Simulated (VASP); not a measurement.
# In2Se3 (Cmmm) in VASP: a series of runs

Runs on In2Se3. Level: PBE. Tasks: single point, relaxation of cell and atoms.

All numbers are computed with VASP 6.6.1; they aren't measurements. Logs are shortened: lines on timing, memory, paths and dates and some standing lists are left out, and cuts for length are marked.

## 1. The cell of the first run

It takes space group Cmmm (No. 65, orthorhombic). The conventional cell has a = 5.573 Å, b = 10.955 Å, c = 5.993 Å, α = 90.00°, β = 90.00°, γ = 90.00°. Within 3.9 Å of In (site symmetry mmm) lie 2 In at 3.00 Å. In (site symmetry mmm) has 4 Se at 2.76 to 2.79 Å and 2 In at 3.00 Å within 3.6 Å. Se (site symmetry mmm) has 2 Se at 2.72 Å and 2 In at 2.79 Å within 3.6 Å. Within 3.6 Å of Se (site symmetry m2m) lie 3 Se at 2.72 to 2.79 Å and 1 In at 2.76 Å.

The cell was built from a structure type or drawn by symmetry, and may not be a known phase.

## 2. Single point, PBE

File INCAR:

```
PREC     = Accurate       # precision mode
ENCUT    = 520            # plane-wave cutoff, eV
EDIFF    = 1E-6           # SCF threshold, eV
ISMEAR   = 0              # smearing method
SIGMA    = 0.1            # smearing width, eV
LREAL    = False          # projectors in reciprocal space
LASPH    = True           # aspherical terms in the spheres
NELM     = 100            # most SCF steps
ALGO     = Normal         # electronic algorithm
ISIF     = 2              # what is computed and relaxed
LWAVE    = False          # write WAVECAR
LCHARG   = False          # write CHGCAR
GGA      = PE             # functional
NBANDS   = 30             # bands
```

File KPOINTS:

```
Automatic mesh
0
Gamma
  4 4 4
```

File POSCAR:

```
In2Se3
1.0
    2.7865882554     -5.4775726148      0.0000000000
    2.7865882554      5.4775726148      0.0000000000
    0.0000000000      0.0000000000      5.9927571403
In Se
2 3
Direct
    0.0000000000      0.0000000000      0.0000000000
    0.0000000000      0.0000000000      0.5000000000
    0.5000000000      0.5000000000      0.5000000000
    0.2517338421      0.7482661579      0.5000000000
    0.7482661579      0.2517338421      0.5000000000
```

Potentials or basis: VASP PAW PBE potentials, release 64 (In_d, Se).

Started as:

```
> cat potpaw_PBE.64/In_d/POTCAR potpaw_PBE.64/Se/POTCAR > POTCAR
> mpirun -np 1 vasp_std > vasp.out
```

OUTCAR:

```text
PREC = Accurate
   ENCUT = 520
   EDIFF = 1E-6
   ISMEAR = 0
   LREAL = False
   LASPH = True
   NELM = 100
   ISIF = 2
   GGA = PE

 ion  position               nearest neighbor table
   1  0.000  0.000  0.000-   2 3.00   2 3.00
   2  0.000  0.000  0.500-   4 2.76   5 2.76   3 2.79   3 2.79   1 3.00   1 3.00
   3  0.500  0.500  0.500-   4 2.72   5 2.72   2 2.79   2 2.79
   4  0.252  0.748  0.500-   3 2.72   2 2.76   5 2.79   5 2.79
   5  0.748  0.252  0.500-   3 2.72   2 2.76   4 2.79   4 2.79

  LATTYP: Found a base centered orthorhombic cell.
 ALAT       =     5.5731765108
 B/A-ratio  =     1.9656914164
 C/A-ratio  =     1.0752857242

  Lattice vectors:

 A1 = (   2.7865882554,  -5.4775726148,   0.0000000000)
 A2 = (   2.7865882554,   5.4775726148,   0.0000000000)
 A3 = (   0.0000000000,   0.0000000000,   5.9927571403)

Analysis of symmetry for initial positions (statically):
=====================================================================
 Subroutine PRICEL returns:
 Original cell was already a primitive cell.

 Routine SETGRP: Setting up the symmetry group for a
 base centered orthorhombic supercell.

 Subroutine GETGRP returns: Found  8 space group operations
 (whereof  8 operations were pure point group operations)
 out of a pool of  8 trial point group operations.

The static configuration has the point symmetry D_2h.

Analysis of symmetry for dynamics (positions and initial velocities):
=====================================================================
 Subroutine PRICEL returns:
 Original cell was already a primitive cell.

 Routine SETGRP: Setting up the symmetry group for a
 base centered orthorhombic supercell.

 Subroutine GETGRP returns: Found  8 space group operations
 (whereof  8 operations were pure point group operations)
 out of a pool of  8 trial point group operations.

The dynamic configuration has the point symmetry D_2h.

 Subroutine INISYM returns: Found  8 space group operations
 (whereof  8 operations are pure point group operations),
 and found     1 'primitive' translations

----------------------------------------------------------------------------------------

                                     Primitive cell

  volume of cell :     182.9438

  direct lattice vectors                    reciprocal lattice vectors
     2.786588255 -5.477572615  0.000000000     0.179430886 -0.091281309  0.000000000
[... 88 lines left out ...]
   EDIFF  = 0.1E-05   stopping-criterion for ELM
   LREAL  =      F    real-space projection
   EDIFFG = 0.1E-04   stopping-criterion for IOM
   NSW    =      0    number of steps for IOM
   IBRION =     -1    ionic relax: 0-MD 1-quasi-New 2-CG
   NFREE  =      0    steps in history (QN), initial steepest desc. (CG)
   ISIF   =      2    stress and relaxation
   ISYM   =      2    0-nonsym 1-usesym 2-fastsym
   POTIM  = 0.5000    time-step for ionic-motion
   TEBEG  =    0.0;   TEEND  =   0.0 temperature during run
   PSTRESS=    0.0 pullay stress
   NELECT =      44.0000    total number of electrons
   NUPDOWN=      -1.0000    fix difference up-down
   EMIN   =  10.00;   EMAX   =-10.00  energy-range for DOS
   EFERMI =   0.00;   METHOD = LEGACY
   ISMEAR =     0;   SIGMA  =   0.10  broadening in eV -4-tet -1-fermi 0-gaus
   EFERMI_NEDOS =   21; number of points for ismear=-14 and -15
   IALGO  =     38    algorithm
   IMIX   =      4    mixing-type and parameters
     AMIX     =   0.40;   BMIX     =  1.00
     AMIX_MAG =   1.60;   BMIX_MAG =  1.00
  volume/ion in A,a.u.               =      36.59       246.91
  Fermi-wavevector in a.u.,A,eV,Ry     =   1.018091  1.923913 14.102560  1.036509
  Thomas-Fermi vector in A             =   2.151529
   LORBIT       =      0    0 simple, 1 ext, 2 COOP (PROOUT), +10 PAW based schemes
   GGA     = PE    functional components
   LHFCALC =     F    Hartree Fock is set to
   AEXX    =    0.0000 exact exchange contribution
   IVDW    =     0    specifies the selected vdW correction
   LEPSILON=     F    determine dielectric tensor
   LRPA    =     F    only Hartree local field effects (RPA)
 non-spin polarized calculation
 Gauss-broadening in eV      SIGMA  =   0.10
  energy-cutoff  :      520.00
  volume of cell :      182.94
 maximum number of plane-waves:      4950
 NGX is ok and might be reduce to    48
   NGX = 23   NGY = 23   NGZ = 23

 number of electron      43.9999998 magnetization

 Free energy of the ion-electron system (eV)
  ---------------------------------------------------
  ext. energy  EPLUGINS =         0.00000000
  ---------------------------------------------------
  free energy    TOTEN  =       -15.43459467 eV

  energy without entropy =      -15.42615932  energy(sigma->0) =      -15.43037700

 E-fermi :   2.2100     XC(G=0):  -7.6709

 val. band max:        2.1817622870   @ k =   0.2500   0.0000   0.0000
 cond. band min:       2.2278208765   @ k =   0.5000   0.5000   0.5000
 fundamental gap:      0.0460585896
 Fermi energy:         2.2100188159

 k-point     1 :       0.0000    0.0000    0.0000
  band No.  band energies     occupation
      1     -13.0190      2.00000
      2     -12.8992      2.00000
      3     -12.8988      2.00000
      4     -12.8551      2.00000
      5     -12.8401      2.00000
      6     -12.4423      2.00000
[... 682 lines left out ...]
     29       7.1009      0.00000
     30       8.4069      0.00000

------------------------ aborting loop because EDIFF is reached ----------------------------------------

  FORCE on cell =-STRESS in cart. coord.  units (eV):
  Direction    XX          YY          ZZ          XY          YZ          ZX
  --------------------------------------------------------------------------------------
  -------------------------------------------------------------------------------------
  Total       -0.0350718      0.0364681     -0.0219357     -0.0000000      0.0000000      0.0000000
  in kB       -0.3071507      0.3193792     -0.1921072     -0.0000000      0.0000000      0.0000000
  external PRESSURE =      -0.0599595 kB  Pullay stress =       0.0000000 kB

 VOLUME and BASIS-vectors are now :
 -----------------------------------------------------------------------------
  energy-cutoff  :      520.00
  volume of cell :      182.94
      direct lattice vectors                 reciprocal lattice vectors
     2.786588255 -5.477572615  0.000000000     0.179430886 -0.091281309  0.000000000
     2.786588255  5.477572615  0.000000000     0.179430886  0.091281309  0.000000000
     0.000000000  0.000000000  5.992757140     0.000000000  0.000000000  0.166868100

 POSITION                                       TOTAL-FORCE (eV/Angst)
 -----------------------------------------------------------------------------------
      0.00000      0.00000      0.00000        -0.000000      0.000000      0.000000
      0.00000      0.00000      2.99638        -0.000000      0.000000      0.000000
      2.78659      0.00000      2.99638         0.000000     -0.000000      0.000000
      2.78659      2.71979      2.99638        -0.000000      0.029277      0.000000
      2.78659     -2.71979      2.99638        -0.000000     -0.029277      0.000000
 -----------------------------------------------------------------------------------
    total drift:                                0.000000      0.000000      0.000000

  FREE ENERGIE OF THE ION-ELECTRON SYSTEM (eV)
  ---------------------------------------------------
  free  energy   TOTEN  =       -15.4345946734 eV

  energy  without entropy=      -15.4261593174  energy(sigma->0) =      -15.43037700
```

stdout:

```text
POSCAR found type information on POSCAR InSe
 POSCAR found :  2 types and       5 ions
 scaLAPACK will be used
 LDA part: xc-table for (Slater+PW92), standard interpolation
 POSCAR, INCAR and KPOINTS ok, starting setup
 FFT: planning ... GRIDC
 FFT: planning ... GRID_SOFT
 FFT: planning ... GRID
 WAVECAR not read
 entering main loop
```

Run time: 76 s. Hardware: 1 thread of Intel Xeon 6975P-C (Granite Rapids), shared host; peak memory 0.37 GiB.

What came out:

```
Free energy            : -15.4346 eV
Pressure               : 0.0 GPa
Largest force          : 0.029 eV/Å
Band gap on the k mesh : zero (bands 22 and 23 overlap by 1.05 eV)
```

Forces in eV/Å, atoms in the order of the input:
```
In   0.000  0.000  0.000
In   0.000  0.000  0.000
Se   0.000  0.000  0.000
Se   0.000  0.029  0.000
Se   0.000 -0.029  0.000
```

Caveat: spin-orbit coupling is left out, which moves the levels of the heavy elements.

## 3. Single point, PBE

This run uses another cell than the first one, of 27.20 Å³/atom.

File INCAR:

```
SYSTEM = In2Se3
  PREC = Accurate
  ENCUT = 520
  EDIFF = 1E-6
  ISMEAR = 0
  SIGMA = 0.1
  LREAL = .False.
  LASPH = .True.
  NELM = 80
  ALGO = Normal
  ISIF = 2
  LWAVE = .False.
  LCHARG = .False.
  GGA = PE
  NBANDS = 30
```

File KPOINTS:

```
Automatic mesh
0
Gamma
  4 4 4
  0 0 0
```

File POSCAR:

```
In2Se3
1.0
    2.3098807100     -4.0676353500      0.0000000000
    2.3098807100      4.0676353500      0.0000000000
    0.0000000000      0.0000000000      7.2381313300
In Se
2 3
Direct
    0.0000000000      0.0000000000      0.0000000000
    0.0000000000      0.0000000000      0.5000000000
    0.5000000000      0.5000000000      0.5000000000
    0.2541074200      0.7458925800      0.5000000000
    0.7458925800      0.2541074200      0.5000000000
```

Potentials or basis: VASP PAW PBE potentials, release 64 (In_d, Se).

Started as:

```
> cat potpaw_PBE.64/In_d/POTCAR potpaw_PBE.64/Se/POTCAR > POTCAR
> mpirun -np 1 vasp_std > vasp.out
```

It took 37 s on 1 thread of Intel Xeon 6975P-C (Granite Rapids), shared host; peak memory 0.28 GiB.

The run converged. Its results:

```yaml
Free_energy: -0.1396 eV
Pressure: 58.1 GPa
Largest_force: 1.153 eV/Å
Band_gap_on_the_k_mesh: zero (bands 22 and 23 overlap by 1.24 eV)
```

Forces in eV/Å, atoms in the order of the input:
```
In   0.000  0.000  0.000
In   0.000  0.000  0.000
Se   0.000  0.000  0.000
Se   0.000  1.153  0.000
Se   0.000 -1.153  0.000
```

Stress tensor (GPa, compression positive):
```
 52.94   0.00   0.00
  0.00 122.51   0.00
  0.00   0.00  -1.19
```

Levels at points of the mesh, in eV from the Fermi level:
| k point | band 18 | band 19 | band 20 | band 21 | band 22 | band 23 | band 24 | band 25 | band 26 | band 27 |
| --- | --- | --- | --- | --- | --- | --- | --- | --- | --- | --- |
| (0.00, 0.00, 0.00) | -7.07 | -5.19 | -2.31 | -2.16 | 0.03 | 3.07 | 3.15 | 3.28 | 3.92 | 4.10 |
| (0.50, 0.00, 0.00) | -4.30 | -4.15 | -3.69 | -3.32 | -2.04 | -0.76 | -0.75 | 2.03 | 3.09 | 3.81 |
| (0.50, 0.50, 0.00) | -4.89 | -4.58 | -3.13 | -3.02 | -0.76 | 1.93 | 1.93 | 1.96 | 2.21 | 2.33 |
| (0.00, 0.00, 0.50) | -6.97 | -5.05 | -2.32 | -2.18 | -0.33 | 2.44 | 2.67 | 2.88 | 3.82 | 4.90 |
| (0.50, 0.00, 0.50) | -4.15 | -4.13 | -3.69 | -3.38 | -2.10 | -0.24 | 0.60 | 0.84 | 2.42 | 2.51 |
| (0.50, 0.50, 0.50) | -4.89 | -4.60 | -3.13 | -2.26 | -0.20 | 0.37 | 1.52 | 1.93 | 1.96 | 2.80 |

Caveat: the k points lie up to 0.39 Å⁻¹ apart, too coarse for converged energies and pressures of a metal; spin-orbit coupling is left out, which moves the levels of the heavy elements; forces of over 1 eV/Å act on the atoms, so gaps and moduli don't describe the material at rest.

## 4. Relaxation of cell and atoms, PBE

This run uses another cell than the first one, of 27.20 Å³/atom.

File INCAR:

```
ALGO     = Normal         # electronic algorithm
EDIFF    = 1E-7           # SCF threshold, eV
EDIFFG   = -0.04          # ionic threshold
ENCUT    = 600            # plane-wave cutoff, eV
GGA      = PE             # functional
IBRION   = 2              # ionic algorithm
ISIF     = 3              # what is computed and relaxed
ISMEAR   = 0              # smearing method
LASPH    = True           # aspherical terms in the spheres
LCHARG   = False          # write CHGCAR
LREAL    = False          # projectors in reciprocal space
LWAVE    = False          # write WAVECAR
NELM     = 80             # most SCF steps
NSW      = 90             # ionic steps
PREC     = Accurate       # precision mode
SIGMA    = 0.1            # smearing width, eV
```

File KPOINTS:

```
k-points
0
Gamma
  4 4 4
```

POSCAR is that of step 3.

Started as:

```
> cat potpaw_PBE.64/In_d/POTCAR potpaw_PBE.64/Se/POTCAR > POTCAR
> mpirun -np 1 vasp_std > vasp.out
```

Run time: 12 min. Hardware: 1 thread of Intel Xeon 6975P-C (Granite Rapids), shared host; peak memory 0.36 GiB.

It converged, with:

| Property | Result |
| --- | --- |
| Free energy | -15.4231 eV |
| Relaxed volume | 36.64 Å³/atom |
| Relaxed cell | a = 6.149 Å, b = 6.149 Å, c = 6.001 Å, α = 90.00°, β = 90.00°, γ = 126.15° |
| Space group after relaxing (to 0.1 Å) | Cmmm (No. 65) |
| Energy gained by relaxing | 3056.5 meV/atom |
| Ionic steps | 15 |
| Pressure after relaxing | -0.1 GPa |
| Largest force after relaxing | 0.021 eV/Å |
| Band gap on the k mesh | zero (bands 22 and 23 overlap by 1.05 eV) |

Forces in eV/Å, atoms in the order of the input:
```
In   0.000  0.000  0.000
In   0.000  0.000  0.000
Se   0.000  0.000  0.000
Se   0.000 -0.021  0.000
Se   0.000  0.021  0.000
```

The path:
| step | energy change (eV) | largest force (eV/Å) | pressure (GPa) | volume (Å³) |
| --- | --- | --- | --- | --- |
| 1 | 0.0000 | 1.1528 | 58.10 | 136.02 |
| 2 | -9.1042 | 0.1098 | -5.47 | 386.94 |
| 3 | -14.6549 | 0.1152 | -2.06 | 232.02 |
| 4 | -14.7244 | 0.1163 | -1.56 | 227.17 |
| 5 | -14.7760 | 0.1366 | 0.14 | 214.86 |
| 6 | -14.7828 | 0.1312 | -0.24 | 217.27 |
| 7 | -14.9949 | 0.0650 | -1.21 | 216.29 |
| 8 | -15.0077 | 0.1220 | -1.39 | 215.88 |
| 9 | -15.1218 | 0.1156 | -0.86 | 204.91 |
| 10 | -15.2176 | 0.1304 | 0.13 | 190.42 |
| 11 | -15.0324 | 0.2676 | 3.92 | 162.77 |
| 12 | -15.2289 | 0.1464 | 0.51 | 186.09 |
| 13 | -15.2767 | 0.0127 | -0.12 | 182.49 |
| 14 | -15.2820 | 0.0158 | -0.01 | 183.41 |
| 15 | -15.2825 | 0.0209 | -0.05 | 183.22 |

Final structure:
```cif
data_structure
_symmetry_space_group_name_H-M 'P 1'
_symmetry_Int_Tables_number 1
_cell_length_a 6.1491
_cell_length_b 6.1491
_cell_length_c 6.0011
_cell_angle_alpha 90.000
_cell_angle_beta 90.000
_cell_angle_gamma 126.152
_cell_volume 183.22
loop_
_atom_site_label
_atom_site_type_symbol
_atom_site_fract_x
_atom_site_fract_y
_atom_site_fract_z
_atom_site_occupancy
In1 In 0.00000 0.00000 0.00000 1
In2 In 0.00000 0.00000 0.50000 1
Se1 Se 0.50000 0.50000 0.50000 1
Se2 Se 0.25063 0.74937 0.50000 1
Se3 Se 0.74937 0.25063 0.50000 1
```

Levels at points of the mesh, in eV from the Fermi level:
```
           k point  band 20  band 21  band 22  band 23  band 24  band 25
(0.00, 0.00, 0.00)    -1.04    -0.27     0.21     1.22     1.51     2.29
(0.50, 0.00, 0.00)    -1.35    -1.26    -0.79    -0.29     0.79     1.04
(0.50, 0.50, 0.00)    -2.43    -1.04    -0.35     0.13     1.25     1.48
(0.00, 0.00, 0.50)    -1.05    -0.47     0.77     1.41     1.83     1.84
(0.50, 0.00, 0.50)    -1.35    -1.31    -1.12     0.53     2.04     2.33
(0.50, 0.50, 0.50)    -1.85    -0.72    -0.04     0.11     1.61     2.06
```

Caveat: the k points lie up to 0.32 Å⁻¹ apart in the final cell, too coarse for converged energies and pressures of a metal; the volume moved by over 15 % at a fixed basis, so the end points are rough; spin-orbit coupling is left out, which moves the levels of the heavy elements.

(Part 1 of 2 ends here.)
